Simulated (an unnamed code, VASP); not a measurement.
## TaN in VASP and in the unnamed code

```xyz
12
Lattice="4.4249 -2.5547 0.0000 -4.4249 -2.5547 0.0000 0.0000 0.0000 -5.7964" Properties=species:S:1:pos:R:3 pbc="T T T"
Ta    0.0000   -1.7031    0.0000
Ta    0.0000   -1.7031   -2.8982
Ta   -1.4750   -4.2579    0.0000
Ta   -1.4750   -4.2579   -2.8982
Ta   -2.9499   -1.7031    0.0000
Ta   -2.9499   -1.7031   -2.8982
N    -1.4750   -0.8516   -1.4491
N    -1.4750   -0.8516   -4.3473
N     1.4750   -0.8516   -1.4491
N     1.4750   -0.8516   -4.3473
N     0.0000   -3.4063   -1.4491
N     0.0000   -3.4063   -4.3473
```

Alike in both runs: functional PBE; k mesh 12 × 12 × 6; occupations gaussian, width 0.1 eV; no spin polarisation.

The unnamed code relaxed the structure, and its values are those at the end. VASP's run is a single point on that final structure, the one shown.

```csv
,VASP,unnamed code
version,VASP 6.6.1,unnamed code
potentials or method,"VASP PAW PBE potentials, release 64 (Ta_pv, N)","scalar-relativistic, plane waves, PAW"
plane-wave cutoff (eV),520,420
valence electrons in the cell,96,108
```

|  | VASP | unnamed code | unnamed code less VASP |
| --- | --- | --- | --- |
| gap on the k mesh at the Fermi level (eV) | none | none | - |
| pressure (GPa) | 0.7 | 0.0 | -0.66 |

A gap of «none» marks a metal or a gap that the smearing closes. The functional is the same, so the differences come from potentials, cutoffs and numerics. VASP's potentials hold 96 valence electrons a cell and the unnamed code's 108, so a difference there can come from the potentials and not from the codes.

Neither program's run includes spin-orbit coupling.

Cost of the runs:

|  | VASP | unnamed code |
| --- | --- | --- |
| wall time | not given | 99 s |
| run on | 1 core | 2 threads |
| processor | Intel Xeon 8259CL | Intel Xeon at 2.5 GHz (Skylake/Cascade Lake) |
| launch command | `mpirun -np 1 vasp_std > vasp.out` | `dft run input.yaml --threads 2 --pin off --max-ram 5120MiB --backend cpu --events-out ev --progress --plain --runs-dir out` |

Each run was timed once on a shared host, so it is rough. The unnamed code's time covers its whole relaxation, of 2 steps. The unnamed code was a development build. These times show the scale of the cost.
